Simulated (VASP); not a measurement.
# TiB2 (P6/mmm) in VASP: further runs, part 2 of 2

VASP 6.6.1. The steps go on from the part before.

**3. Relaxation of cell and atoms, PBEsol**

This run uses another cell than the first one, of 8.57 Å³/atom.

Input file INCAR:

```
  ALGO = Normal
  EDIFF = 1E-7
  EDIFFG = -0.02
  ENCUT = 500
  GGA = PS
  GGA_COMPAT = F
  IBRION = 2
  ISIF = 3
  ISMEAR = 1
  LASPH = T
  LCHARG = F
  LREAL = F
  LWAVE = F
  NELM = 120
  NELMIN = 4
  NSW = 80
  PREC = Accurate
  SIGMA = 0.05
```

Input file KPOINTS:

```
k-points
0
Gamma
  7 7 5
```

Input file POSCAR:

```
TiB2
1.0
    3.0000000000      0.0000000000      0.0000000000
   -1.5000000000      2.5980762114      0.0000000000
    0.0000000000      0.0000000000      3.3000000000
Ti B
1 2
Direct
    0.0000000000      0.0000000000      0.0000000000
    0.3333333333      0.6666666667      0.5000000000
    0.6666666667      0.3333333333      0.5000000000
```

Potentials or basis: VASP PAW PBE potentials, release 64 (Ti_sv, B).

Started as:

```
> cat potpaw_PBE.64/Ti_sv/POTCAR potpaw_PBE.64/B/POTCAR > POTCAR
> mpirun -np 1 vasp_std > vasp.out
```

OUTCAR:

```text
EDIFF = 1E-7
   EDIFFG = -0.02
   ENCUT = 500
   GGA = PS
   IBRION = 2
   ISIF = 3
   ISMEAR = 1
   LASPH = T
   LREAL = F
   NELM = 120
   NELMIN = 4
   NSW = 80
   PREC = Accurate

 ion  position               nearest neighbor table
   1  0.000  0.000  0.000-   2 2.39   3 2.39   2 2.39   3 2.39   3 2.39   3 2.39   2 2.39   2 2.39
                             3 2.39   3 2.39   2 2.39   2 2.39
   2  0.333  0.667  0.500-   3 1.73   3 1.73   3 1.73   1 2.39   1 2.39   1 2.39   1 2.39   1 2.39
                             1 2.39
   3  0.667  0.333  0.500-   2 1.73   2 1.73   2 1.73   1 2.39   1 2.39   1 2.39   1 2.39   1 2.39
                             1 2.39

  LATTYP: Found a hexagonal cell.
 ALAT       =     3.0000000000
 C/A-ratio  =     1.1000000000

  Lattice vectors:

 A1 = (   3.0000000000,   0.0000000000,   0.0000000000)
 A2 = (  -1.5000000000,   2.5980762114,   0.0000000000)
 A3 = (   0.0000000000,   0.0000000000,   3.3000000000)

Analysis of symmetry for initial positions (statically):
=====================================================================
 Subroutine PRICEL returns:
 Original cell was already a primitive cell.

 Routine SETGRP: Setting up the symmetry group for a
 hexagonal supercell.

 Subroutine GETGRP returns: Found 24 space group operations
 (whereof 24 operations were pure point group operations)
 out of a pool of 24 trial point group operations.

The static configuration has the point symmetry D_6h.

Analysis of symmetry for dynamics (positions and initial velocities):
=====================================================================
 Subroutine PRICEL returns:
 Original cell was already a primitive cell.

 Routine SETGRP: Setting up the symmetry group for a
 hexagonal supercell.

 Subroutine GETGRP returns: Found 24 space group operations
 (whereof 24 operations were pure point group operations)
 out of a pool of 24 trial point group operations.

The dynamic configuration has the point symmetry D_6h.

 Subroutine INISYM returns: Found 24 space group operations
 (whereof 24 operations are pure point group operations),
 and found     1 'primitive' translations

[... 136 lines left out ...]

 number of electron      18.0000007 magnetization

 Free energy of the ion-electron system (eV)
  ---------------------------------------------------
  ext. energy  EPLUGINS =         0.00000000
  ---------------------------------------------------
  free energy    TOTEN  =       -25.72113481 eV

  energy without entropy =      -25.72006155  energy(sigma->0) =      -25.72077705

------------------------ aborting loop because EDIFF is reached ----------------------------------------

  FORCE on cell =-STRESS in cart. coord.  units (eV):
  Direction    XX          YY          ZZ          XY          YZ          ZX
  --------------------------------------------------------------------------------------
  -------------------------------------------------------------------------------------
  Total        0.2339540      0.2339540     -2.3615612      0.0000000      0.0000000      0.0000000
  in kB       14.5731710     14.5731710   -147.1034004      0.0000000      0.0000000      0.0000000
  external PRESSURE =     -39.3190195 kB  Pullay stress =       0.0000000 kB
[... 24 lines left out ...]
--------------------------------------- Ionic step        2  -------------------------------------------

 number of electron      17.9999998 magnetization

 E-fermi :  10.0106     XC(G=0): -13.0130

 val. band max:        9.9674151631   @ k =   0.1429   0.1429   0.2000
 cond. band min:      10.0206712954   @ k =   0.1429   0.1429   0.2000
 fundamental gap:      0.0532561324
 Fermi energy:        10.0106498932

 k-point     1 :       0.0000    0.0000    0.0000
  band No.  band energies     occupation
      1     -46.3876      2.00000
      2     -22.8652      2.00000
      3     -22.5135      2.00000
      4     -22.5135      2.00000
      5      -3.3904      2.00000
      6       7.4990      2.00000
      7       7.4990      2.00000
      8       8.0289      2.00000
      9       8.0351      2.00000
     10      12.2058      0.00000
     11      12.2058      0.00000
     12      14.1206      0.00000
     13      14.1206      0.00000
[... 476 lines left out ...]
--------------------------------------- Ionic step        5  -------------------------------------------

 number of electron      17.9999997 magnetization

 Free energy of the ion-electron system (eV)
  ---------------------------------------------------
  ext. energy  EPLUGINS =         0.00000000
  ---------------------------------------------------
  free energy    TOTEN  =       -25.76925185 eV

  energy without entropy =      -25.76895231  energy(sigma->0) =      -25.76915200

 E-fermi :   9.9236     XC(G=0): -12.9734

 val. band max:        9.8775114334   @ k =   0.1429   0.1429   0.2000
 cond. band min:       9.9338518451   @ k =   0.1429   0.1429   0.2000
 fundamental gap:      0.0563404117
 Fermi energy:         9.9235633239

 k-point     1 :       0.0000    0.0000    0.0000
  band No.  band energies     occupation
      1     -46.4951      2.00000
      2     -22.9680      2.00000
      3     -22.6277      2.00000
      4     -22.6277      2.00000
      5      -3.4326      2.00000
      6       7.4077      2.00000
      7       7.4077      2.00000
      8       7.9658      2.00000
      9       7.9790      2.00000
     10      12.0925      0.00000
     11      12.0925      0.00000
     12      14.0067      0.00000
     13      14.0067      0.00000
[... 396 lines left out ...]
  FREE ENERGIE OF THE ION-ELECTRON SYSTEM (eV)
  ---------------------------------------------------
  free  energy   TOTEN  =       -25.7692518495 eV

  energy  without entropy=      -25.7689523108  energy(sigma->0) =      -25.76915200

 reached required accuracy - stopping structural energy minimisation
```

OSZICAR:

```text
N       E                     dE             d eps       ncg     rms          rms(c)
DAV:   1     0.124563041000E+03    0.12456E+03   -0.90949E+03   624   0.154E+03
DAV:   2    -0.209893590664E+02   -0.14555E+03   -0.14193E+03   634   0.390E+02
DAV:   3    -0.306605155823E+02   -0.96712E+01   -0.95474E+01   944   0.934E+01
[... 55 lines left out ...]
DAV:   5    -0.257692431593E+02   -0.12646E-03   -0.21942E-04   793   0.136E-01    0.887E-03
DAV:   6    -0.257692494116E+02   -0.62523E-05   -0.54860E-05   925   0.460E-02    0.904E-03
DAV:   7    -0.257692485184E+02    0.89320E-06   -0.49210E-07   629   0.702E-03    0.115E-02
DAV:   8    -0.257692517966E+02   -0.32782E-05   -0.40457E-06   679   0.223E-02    0.302E-03
DAV:   9    -0.257692518495E+02   -0.52887E-07   -0.15833E-07   499   0.401E-03
   5 F= -.25769252E+02 E0= -.25769152E+02  d E =-.169153E-02
```

CONTCAR:

```text
TiB2
   1.00000000000000
     3.0224135704748099    0.0000000000000000   -0.0000000000000000
    -1.5112067852374049    2.6174869328217483    0.0000000000000000
     0.0000000000000000    0.0000000000000000    3.1774900408506346
  Ti              B
     1     2
Direct
     0.0000000000000000    0.0000000000000000    0.0000000000000000
     0.3333333332999970    0.6666666667000030    0.5000000000000000
     0.6666666667000030    0.3333333332999970    0.5000000000000000

  0.00000000E+00  0.00000000E+00  0.00000000E+00
  0.00000000E+00  0.00000000E+00  0.00000000E+00
  0.00000000E+00  0.00000000E+00  0.00000000E+00
```

It took 22 s on 1 thread of Intel Xeon 8481C, shared host; peak memory 0.15 GiB.

Results:

- Free energy: -25.7693 eV
- Relaxed volume: 8.38 Å³/atom
- Relaxed cell: a = 3.022 Å, b = 3.022 Å, c = 3.177 Å, α = 90.00°, β = 90.00°, γ = 120.00°
- Space group after relaxing (to 0.1 Å): P6/mmm (No. 191)
- Energy gained by relaxing: 16.0 meV/atom
- Ionic steps: 5
- Pressure after relaxing: 0.1 GPa
- Band gap on the k mesh: zero (bands 9 and 10 overlap by 0.23 eV)

Stress tensor (GPa, compression positive):
```
0.03 0.00 0.00
0.00 0.03 0.00
0.00 0.00 0.17
```

Step by step:
```tsv
step	energy change (eV)	largest force (eV/Å)	pressure (GPa)	volume (Å³)
1	0.0000	0.0000	-3.93	25.72
2	-0.0463	0.0000	2.41	24.93
3	-0.0464	0.0000	2.12	24.96
4	-0.0467	0.0000	-1.83	25.30
5	-0.0481	0.0000	0.08	25.14
```

Final structure:
```yaml
crystal:
  lattice:
    - [3.02241, 0.00000, 0.00000]
    - [-1.51121, 2.61749, 0.00000]
    - [0.00000, 0.00000, 3.17749]
  atoms:
    - { symbol: Ti, position: [0.00000, 0.00000, 0.00000] }
    - { symbol: B, position: [0.33333, 0.66667, 0.50000] }
    - { symbol: B, position: [0.66667, 0.33333, 0.50000] }
```

Caveat: the k points lie up to 0.40 Å⁻¹ apart in the final cell; the PAW data sets were made with another functional, which shifts forces and pressure a little.

**4. Single point, PBEsol**

Input file INCAR:

```
PREC = Accurate ; ENCUT = 500
EDIFF = 1E-6 ; ISMEAR = 1
SIGMA = 0.05 ; LREAL = False
LASPH = True ; NELM = 120
ALGO = Normal ; ISIF = 2
LWAVE = False ; LCHARG = False
GGA = PS ; NBANDS = 16
GGA_COMPAT = False
```

Input file KPOINTS:

```
Automatic mesh
0
Gamma
  7 7 5
```

Input file POSCAR:

```
TiB2
1.0
    3.0230637283      0.0000000000      0.0000000000
   -1.5115318641      2.6180499860      0.0000000000
    0.0000000000      0.0000000000      3.1779827953
Ti B
1 2
Direct
    0.0000000000      0.0000000000      0.0000000000
    0.3333333333      0.6666666667      0.5000000000
    0.6666666667      0.3333333333      0.5000000000
```

Potentials or basis: VASP PAW PBE potentials, release 64 (Ti_sv, B).

Started as:

```
> cat potpaw_PBE.64/Ti_sv/POTCAR potpaw_PBE.64/B/POTCAR > POTCAR
> mpirun -np 1 vasp_std > vasp.out
```

OUTCAR:

```text
PREC = Accurate
   ENCUT = 500
   EDIFF = 1E-6
   ISMEAR = 1
   LREAL = False
   LASPH = True
   NELM = 120
   ISIF = 2
   GGA = PS

 ion  position               nearest neighbor table
   1  0.000  0.000  0.000-   2 2.36   3 2.36   2 2.36   3 2.36   3 2.36   3 2.36   2 2.36   2 2.36
                             3 2.36   3 2.36   2 2.36   2 2.36
   2  0.333  0.667  0.500-   3 1.75   3 1.75   3 1.75   1 2.36   1 2.36   1 2.36   1 2.36   1 2.36
                             1 2.36
   3  0.667  0.333  0.500-   2 1.75   2 1.75   2 1.75   1 2.36   1 2.36   1 2.36   1 2.36   1 2.36
                             1 2.36

  LATTYP: Found a hexagonal cell.
 ALAT       =     3.0230637283
 C/A-ratio  =     1.0512457166

  Lattice vectors:

 A1 = (   3.0230637283,   0.0000000000,   0.0000000000)
 A2 = (  -1.5115318641,   2.6180499860,   0.0000000000)
 A3 = (   0.0000000000,   0.0000000000,   3.1779827953)

Analysis of symmetry for initial positions (statically):
=====================================================================
 Subroutine PRICEL returns:
 Original cell was already a primitive cell.

 Routine SETGRP: Setting up the symmetry group for a
 hexagonal supercell.

 Subroutine GETGRP returns: Found 24 space group operations
[... 171 lines left out ...]
 fundamental gap:      0.0563577887
 Fermi energy:         9.9170828556

 k-point     1 :       0.0000    0.0000    0.0000
  band No.  band energies     occupation
      1     -46.5036      2.00000
      2     -22.9762      2.00000
      3     -22.6365      2.00000
      4     -22.6365      2.00000
      5      -3.4356      2.00000
      6       7.4023      2.00000
[... 433 lines left out ...]
      3     -22.9477      2.00000
      4     -22.8399      2.00000
      5       0.8226      2.00000
      6       2.2815      2.00000
[... 8 lines left out ...]
     15      18.0039      0.00000
     16      20.5987      0.00000

------------------------ aborting loop because EDIFF is reached ----------------------------------------

  FORCE on cell =-STRESS in cart. coord.  units (eV):
  Direction    XX          YY          ZZ          XY          YZ          ZX
  --------------------------------------------------------------------------------------
  -------------------------------------------------------------------------------------
  Total       -0.0191162     -0.0191162      0.0080586     -0.0000000      0.0000000     -0.0000000
  in kB       -1.2176853     -1.2176853      0.5133238     -0.0000000      0.0000000     -0.0000000
  external PRESSURE =      -0.6406823 kB  Pullay stress =       0.0000000 kB

 VOLUME and BASIS-vectors are now :
 -----------------------------------------------------------------------------
  energy-cutoff  :      500.00
  volume of cell :       25.15
      direct lattice vectors                 reciprocal lattice vectors
     3.023063728  0.000000000  0.000000000     0.330790248  0.190981839  0.000000000
    -1.511531864  2.618049986  0.000000000     0.000000000  0.381963677  0.000000000
     0.000000000  0.000000000  3.177982795     0.000000000  0.000000000  0.314665014

 POSITION                                       TOTAL-FORCE (eV/Angst)
 -----------------------------------------------------------------------------------
      0.00000      0.00000      0.00000         0.000000      0.000000     -0.000000
     -0.00000      1.74537      1.58899        -0.000000      0.000000      0.000000
      1.51153      0.87268      1.58899         0.000000     -0.000000     -0.000000
 -----------------------------------------------------------------------------------
    total drift:                               -0.000000      0.000000      0.000000

  FREE ENERGIE OF THE ION-ELECTRON SYSTEM (eV)
  ---------------------------------------------------
  free  energy   TOTEN  =       -25.7688452229 eV

  energy  without entropy=      -25.7685464558  energy(sigma->0) =      -25.76874563
```

stdout:

```text
POSCAR found type information on POSCAR TiB
 POSCAR found :  2 types and       3 ions
 scaLAPACK will be used
 -----------------------------------------------------------------------------
|                                                                             |
|                                                                             |
|     You enforced a specific xc type in the INCAR file but a different       |
|     I HOPE YOU KNOW WHAT YOU ARE DOING!                                     |
|                                                                             |
 -----------------------------------------------------------------------------

 LDA part: xc-table for (Slater+PW92), standard interpolation
 POSCAR, INCAR and KPOINTS ok, starting setup
 FFT: planning ... GRIDC
 FFT: planning ... GRID_SOFT
 FFT: planning ... GRID
 WAVECAR not read
 entering main loop
```

It took 5.2 s on 1 thread of Intel Xeon 8481C, shared host; peak memory 0.14 GiB.

What came out:

```yaml
Free_energy: -25.7688 eV
Pressure: -0.1 GPa
Band_gap_on_the_k_mesh: zero (bands 9 and 10 overlap by 0.23 eV)
```

Levels at points of the mesh, in eV from the Fermi level:
```
           k point  band 6  band 7  band 8  band 9  band 10  band 11  band 12  band 13
(0.00, 0.00, 0.00)   -2.51   -2.51   -1.96   -1.94     2.17     2.17     4.08     4.08
```

Caveat: the k points lie up to 0.40 Å⁻¹ apart; the PAW data sets were made with another functional, which shifts forces and pressure a little.

**5. Overview**

| task | cell | k mesh | gap on the mesh (eV) | pressure (GPa) |
| --- | --- | --- | --- | --- |
| single point | a = 3.025, b = 3.025, c = 3.172 Å, angles 90.0, 90.0, 120.0°, 3 atoms | 7 × 7 × 4 | none | 0.0 |
| relaxation of cell and atoms | relaxed from a = 3.000, b = 3.000, c = 3.300 Å, angles 90.0, 90.0, 120.0°, 3 atoms | 7 × 7 × 5 | none | 0.1 |
| single point | a = 3.023, b = 3.023, c = 3.178 Å, angles 90.0, 90.0, 120.0°, 3 atoms | 7 × 7 × 5 | none | -0.1 |

Alike in all rows: level PBEsol; potentials or basis VASP PAW PBE potentials, release 64 (Ti_sv, B); no spin polarisation; cutoff (eV) 500; smearing methfessel-paxton 0.05 eV.

Caveats: all runs use coarse meshes; the PAW data sets were made with another functional, which shifts forces and pressure a little.

Absolute energies hang on the potentials; compare differences alone.

The gap in the log of VASP goes by the Fermi energy; the results here count the filled bands.